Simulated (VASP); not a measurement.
# ZnTe3P2Pt (P4/mmm) in VASP: notebook, part 2 of 2

VASP 6.6.1. Earlier steps stand in the parts before.

## 4. Single point, PBE

This run uses another cell than the first one, of 23.85 Å³/atom.

File INCAR:

```
PREC = Accurate
ENCUT = 520
EDIFF = 1E-6
ISMEAR = 0
SIGMA = 0.1
LREAL = False
LASPH = True
NELM = 100
ALGO = Normal
ISIF = 2
LWAVE = False
LCHARG = False
GGA = PE
NBANDS = 34
```

File KPOINTS:

```
regular mesh
0
Gamma
  8 8 4
```

File POSCAR:

```
ZnTe3P2Pt
1.0
    4.0231892868      0.0000000000      0.0000000000
    0.0000000000      4.0231892868      0.0000000000
    0.0000000000      0.0000000000     10.3138351440
Zn Te P Pt
1 3 2 1
Direct
    0.5000000000      0.5000000000      0.0000000000
    0.0000000000      0.0000000000      0.2422323396
    0.0000000000      0.0000000000      0.7577676604
    0.5000000000      0.5000000000      0.5000000000
    0.5000000000      0.5000000000      0.7739921293
    0.5000000000      0.5000000000      0.2260078707
    0.0000000000      0.0000000000      0.5000000000
```

Potentials or basis: VASP PAW PBE potentials, release 64 (Zn, Te, P, Pt).

Started as:

```sh
cat potpaw_PBE.64/Zn/POTCAR potpaw_PBE.64/Te/POTCAR potpaw_PBE.64/P/POTCAR potpaw_PBE.64/Pt/POTCAR > POTCAR
mpirun -np 1 vasp_std > vasp.out
```

OUTCAR:

```text
PREC = Accurate
   ENCUT = 520
   EDIFF = 1E-6
   ISMEAR = 0
   LREAL = False
   LASPH = True
   NELM = 100
   ISIF = 2
   GGA = PE

 ion  position               nearest neighbor table
   1  0.500  0.500  0.000-   5 2.33   6 2.33
   2  0.000  0.000  0.242-   7 2.66   6 2.85   6 2.85   6 2.85   6 2.85
   3  0.000  0.000  0.758-   7 2.66   5 2.85   5 2.85   5 2.85   5 2.85
   4  0.500  0.500  0.500-   5 2.83   6 2.83   7 2.84   7 2.84   7 2.84   7 2.84
   5  0.500  0.500  0.774-   1 2.33   4 2.83   3 2.85   3 2.85   3 2.85   3 2.85
   6  0.500  0.500  0.226-   1 2.33   4 2.83   2 2.85   2 2.85   2 2.85   2 2.85
   7  0.000  0.000  0.500-   2 2.66   3 2.66   4 2.84   4 2.84   4 2.84   4 2.84

  LATTYP: Found a simple tetragonal cell.
 ALAT       =     4.0231892868
 C/A-ratio  =     2.5635967907

  Lattice vectors:

 A1 = (   4.0231892868,   0.0000000000,   0.0000000000)
 A2 = (   0.0000000000,   4.0231892868,   0.0000000000)
 A3 = (   0.0000000000,   0.0000000000,  10.3138351440)

Analysis of symmetry for initial positions (statically):
=====================================================================
 Subroutine PRICEL returns:
[... 189 lines left out ...]
 k-point     1 :       0.0000    0.0000    0.0000
  band No.  band energies     occupation
      1      -7.3977      2.00000
      2      -6.8090      2.00000
      3      -5.4218      2.00000
      4      -2.2414      2.00000
      5      -1.1817      2.00000
      6      -0.7878      2.00000
[... 877 lines left out ...]
     33      10.7801      0.00000
     34      11.1932      0.00000

 [... further k-points ...]

------------------------ aborting loop because EDIFF is reached ----------------------------------------

  FORCE on cell =-STRESS in cart. coord.  units (eV):
  Direction    XX          YY          ZZ          XY          YZ          ZX
  --------------------------------------------------------------------------------------
  -------------------------------------------------------------------------------------
  Total       -0.1134156     -0.1134156     -0.0179342      0.0000000      0.0000000      0.0000000
  in kB       -1.0884844     -1.0884844     -0.1721197      0.0000000      0.0000000      0.0000000
  external PRESSURE =      -0.7830295 kB  Pullay stress =       0.0000000 kB

 VOLUME and BASIS-vectors are now :
 -----------------------------------------------------------------------------
  energy-cutoff  :      520.00
  volume of cell :      166.94
      direct lattice vectors                 reciprocal lattice vectors
     4.023189287  0.000000000  0.000000000     0.248559023  0.000000000  0.000000000
     0.000000000  4.023189287  0.000000000     0.000000000  0.248559023  0.000000000
     0.000000000  0.000000000 10.313835144     0.000000000  0.000000000  0.096957144

 POSITION                                       TOTAL-FORCE (eV/Angst)
 -----------------------------------------------------------------------------------
      2.01159      2.01159      0.00000        -0.000000      0.000000     -0.000000
      0.00000      0.00000      2.49834        -0.000000     -0.000000      0.007821
      0.00000      0.00000      7.81549        -0.000000     -0.000000     -0.007821
      2.01159      2.01159      5.15692        -0.000000      0.000000     -0.000000
      2.01159      2.01159      7.98283        -0.000000      0.000000     -0.018602
      2.01159      2.01159      2.33101         0.000000     -0.000000      0.018602
      0.00000      0.00000      5.15692        -0.000000      0.000000     -0.000000
 -----------------------------------------------------------------------------------
    total drift:                                0.000000      0.000000      0.000000

  FREE ENERGIE OF THE ION-ELECTRON SYSTEM (eV)
  ---------------------------------------------------
  free  energy   TOTEN  =       -27.0644746610 eV

  energy  without entropy=      -27.0532366795  energy(sigma->0) =      -27.05885567
```

OSZICAR:

```text
N       E                     dE             d eps       ncg     rms          rms(c)
DAV:   1     0.308797261443E+03    0.30880E+03   -0.20727E+04  3060   0.137E+03
DAV:   2     0.247918367021E+01   -0.30632E+03   -0.28806E+03  3416   0.289E+02
DAV:   3    -0.269945118758E+02   -0.29474E+02   -0.28352E+02  3710   0.913E+01
DAV:   4    -0.279336106887E+02   -0.93910E+00   -0.92959E+00  3600   0.165E+01
DAV:   5    -0.279595549007E+02   -0.25944E-01   -0.25876E-01  4120   0.276E+00    0.170E+01
DAV:   6    -0.272470232908E+02    0.71253E+00   -0.28952E+00  3880   0.218E+01    0.111E+01
DAV:   7    -0.272250183991E+02    0.22005E-01   -0.19597E+00  3496   0.105E+01    0.489E+00
DAV:   8    -0.270659813051E+02    0.15904E+00   -0.39544E-01  3486   0.545E+00    0.159E+00
DAV:   9    -0.270660002093E+02   -0.18904E-04   -0.68607E-02  3576   0.155E+00    0.817E-01
DAV:  10    -0.270647625065E+02    0.12377E-02   -0.93242E-03  3564   0.566E-01    0.281E-01
DAV:  11    -0.270644570842E+02    0.30542E-03   -0.13767E-03  3662   0.277E-01    0.142E-01
DAV:  12    -0.270644728535E+02   -0.15769E-04   -0.19424E-04  3582   0.718E-02    0.423E-02
DAV:  13    -0.270644735695E+02   -0.71602E-06   -0.27289E-05  3908   0.448E-02    0.252E-02
DAV:  14    -0.270644746384E+02   -0.10690E-05   -0.10177E-05  3482   0.180E-02    0.468E-03
DAV:  15    -0.270644746610E+02   -0.22609E-07   -0.88872E-07  1916   0.706E-03
   1 F= -.27064475E+02 E0= -.27058856E+02  d E =-.112380E-01
```

It took 4.2 min on 1 thread of Intel Xeon Platinum 8259CL at 2.50GHz (Skylake/Cascade Lake), shared host; peak memory 0.42 GiB.

Results:

```
Free energy            : -27.0645 eV
Pressure               : -0.1 GPa
Largest force          : 0.019 eV/Å
Band gap on the k mesh : zero (bands 25 and 26 overlap by 1.65 eV)
```

Forces in eV/Å, atoms in the order of the input:
```
Zn   0.000  0.000  0.000
Te   0.000  0.000  0.008
Te   0.000  0.000 -0.008
Te   0.000  0.000  0.000
P    0.000  0.000 -0.019
P    0.000  0.000  0.019
Pt   0.000  0.000  0.000
```

Stress tensor (GPa, compression positive):
```
-0.11  0.00  0.00
 0.00 -0.11  0.00
 0.00  0.00 -0.02
```

Levels at points of the mesh, in eV from the Fermi level:
```csv
k point,band 23,band 24,band 25,band 26,band 27,band 28
"(0.00, 0.00, 0.00)",-1.60,-1.04,-0.88,0.52,1.86,2.86
"(0.50, 0.00, 0.00)",-1.08,-0.97,-0.96,-0.59,-0.50,-0.11
"(0.50, 0.50, 0.00)",-2.40,-2.20,-1.72,1.35,1.35,1.46
"(0.00, 0.00, 0.50)",-1.54,-1.54,-1.01,-0.99,2.77,3.02
"(0.50, 0.00, 0.50)",-1.30,-0.99,-0.97,-0.65,-0.33,0.13
"(0.50, 0.50, 0.50)",-2.46,-2.40,-1.26,-0.45,1.24,1.24
```

Caveat: spin-orbit coupling is left out, which moves the levels of the heavy elements.

## 5. Single point, PBE (26.23 Å³/atom)

This run uses another cell than the first one, of 26.23 Å³/atom.

File INCAR:

```
SYSTEM = ZnTe3P2Pt
PREC     = Accurate       ! precision mode
ENCUT    = 520            ! plane-wave cutoff, eV
EDIFF    = 1E-7           ! SCF threshold, eV
ISMEAR   = 0              ! smearing method
SIGMA    = 0.1            ! smearing width, eV
LREAL    = .FALSE.        ! projectors in reciprocal space
LASPH    = .TRUE.         ! aspherical terms in the spheres
NELM     = 100            ! most SCF steps
ALGO     = Normal         ! electronic algorithm
ISIF     = 2              ! what is computed and relaxed
LWAVE    = .FALSE.        ! write WAVECAR
LCHARG   = .FALSE.        ! write CHGCAR
GGA      = PE             ! functional
NBANDS   = 34             ! bands
```

File KPOINTS:

```
regular mesh
0
G
  8 8 4
  0 0 0
```

File POSCAR:

```
ZnTe3P2Pt
1.0
    4.1413488706      0.0000000000      0.0000000000
    0.0000000000      4.1413488706      0.0000000000
    0.0000000000      0.0000000000     10.7070583172
Zn Te P Pt
1 3 2 1
Direct
    0.5000000000      0.5000000000      0.0000000000
    0.0000000000      0.0000000000      0.2515691825
    0.0000000000      0.0000000000      0.7484308175
    0.5000000000      0.5000000000      0.5000000000
    0.5000000000      0.5000000000      0.7742459406
    0.5000000000      0.5000000000      0.2257540594
    0.0000000000      0.0000000000      0.5000000000
```

Started as:

```sh
cat potpaw_PBE.64/Zn/POTCAR potpaw_PBE.64/Te/POTCAR potpaw_PBE.64/P/POTCAR potpaw_PBE.64/Pt/POTCAR > POTCAR
mpirun -np 1 vasp_std > vasp.out
```

Run time: 4 min. Hardware: 1 thread of Intel Xeon Platinum 8259CL at 2.50GHz (Skylake/Cascade Lake), shared host; peak memory 0.46 GiB.

It converged, with:

```
Free energy            : -26.8066 eV
Pressure               : -4.5 GPa
Largest force          : 0.025 eV/Å
Band gap on the k mesh : zero (bands 25 and 26 overlap by 1.60 eV)
```

Forces in eV/Å, atoms in the order of the input:
```
Zn   0.000  0.000  0.000
Te   0.000  0.000  0.009
Te   0.000  0.000 -0.009
Te   0.000  0.000  0.000
P    0.000  0.000 -0.025
P    0.000  0.000  0.025
Pt   0.000  0.000  0.000
```

Stress tensor (GPa, compression positive):
```
-4.58  0.00  0.00
 0.00 -4.58  0.00
 0.00  0.00 -4.46
```

Levels at points of the mesh, in eV from the Fermi level:
```tsv
k point	band 21	band 22	band 23	band 24	band 25	band 26	band 27	band 28	band 29	band 30
(0.00, 0.00, 0.00)	-2.34	-1.44	-1.44	-1.14	-0.91	0.41	1.62	2.64	2.64	3.16
(0.50, 0.00, 0.00)	-1.29	-1.15	-1.10	-0.93	-0.82	-0.67	-0.45	0.30	1.42	1.87
(0.50, 0.50, 0.00)	-2.89	-2.30	-2.21	-2.11	-1.76	1.18	1.49	1.49	2.34	3.00
(0.00, 0.00, 0.50)	-2.18	-2.18	-1.40	-1.40	-1.12	-0.91	2.87	2.87	2.92	2.92
(0.50, 0.00, 0.50)	-1.33	-1.31	-1.11	-0.88	-0.83	-0.57	-0.36	-0.11	1.46	1.87
(0.50, 0.50, 0.50)	-2.30	-2.29	-2.23	-2.21	-1.35	-0.63	1.42	1.42	3.01	3.81
```

Caveat: the cell stands under tension; spin-orbit coupling is left out, which moves the levels of the heavy elements.

## 6. Overview

| task | cell | k mesh | cutoff (eV) | smearing | gap on the mesh (eV) | pressure (GPa) | largest force (eV/Å) |
| --- | --- | --- | --- | --- | --- | --- | --- |
| single point | a = 5.638, b = 5.638, c = 5.497 Å, 7 atoms, atomic positions A | 3 × 3 × 3 | 520 | gaussian 0.2 eV | none | 0.1 | - |
| relaxation of cell and atoms | relaxed from a = 5.087, b = 5.087, c = 6.426 Å, 7 atoms, atomic positions A | 3 × 3 × 3 | 600 | gaussian 0.2 eV | none | 0.1 | - |
| single point | a = 4.023, b = 4.023, c = 10.314 Å, 7 atoms, atomic positions B | 8 × 8 × 4 | 520 | gaussian 0.1 eV | none | -0.1 | 0.02 |
| single point | a = 4.141, b = 4.141, c = 10.707 Å, 7 atoms, atomic positions C | 8 × 8 × 4 | 520 | gaussian 0.1 eV | none | -4.5 | 0.03 |

Alike in all rows: level PBE; potentials or basis VASP PAW PBE potentials, release 64 (Zn, Te, P, Pt); no spin polarisation.

Caveats: some runs use coarse meshes; spin-orbit coupling is left out, which moves the levels of the heavy elements; the cell stands under tension (at least some runs).

Absolute energies hang on the potentials; compare differences alone.
